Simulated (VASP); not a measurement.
CdSe: single point with PBE

CdSe:

```
Cd Se
1.0
     0.00000    3.09807    3.09807
     3.09807    0.00000    3.09807
     3.09807    3.09807    0.00000
Cd Se
1 1
Direct
  0.00000 0.00000 0.00000
  0.25000 0.25000 0.25000
```

- Program: VASP 6.6.1
- Task: single point
- Functional: PBE
- Potentials or basis: VASP PAW PBE potentials, release 64 (Cd, Se)
- Cutoff: 500 eV
- k mesh: 10 × 10 × 10
- Occupations: gaussian, width 0.02 eV
- Spin: no spin polarisation
- Dipole correction: no
- Further INCAR settings: ALGO = Normal; EDIFF = 1e-06; NBANDS = 16

```json
{
  "Pressure": "0.2 GPa",
  "Band gap on the k mesh": "0.49 eV"
}
```

Levels at points of the mesh, in eV from the valence-band top:
| k point | band 7 | band 8 | band 9 | band 10 | band 11 | band 12 |
| --- | --- | --- | --- | --- | --- | --- |
| (0.00, 0.00, 0.00) | 0.00 | 0.00 | 0.00 | 0.49 | 5.93 | 5.93 |
| (0.50, 0.00, 0.00) | -4.07 | -0.67 | -0.67 | 2.32 | 6.43 | 6.43 |
| (0.50, 0.50, 0.00) | -3.83 | -1.67 | -1.67 | 3.24 | 3.69 | 8.86 |

Run time: 32 s on 1 thread of Intel Xeon 8481C, on a shared host, peak memory 0.2 GiB.

Caveat: semilocal functionals underestimate gaps, and a narrow one can read as zero.
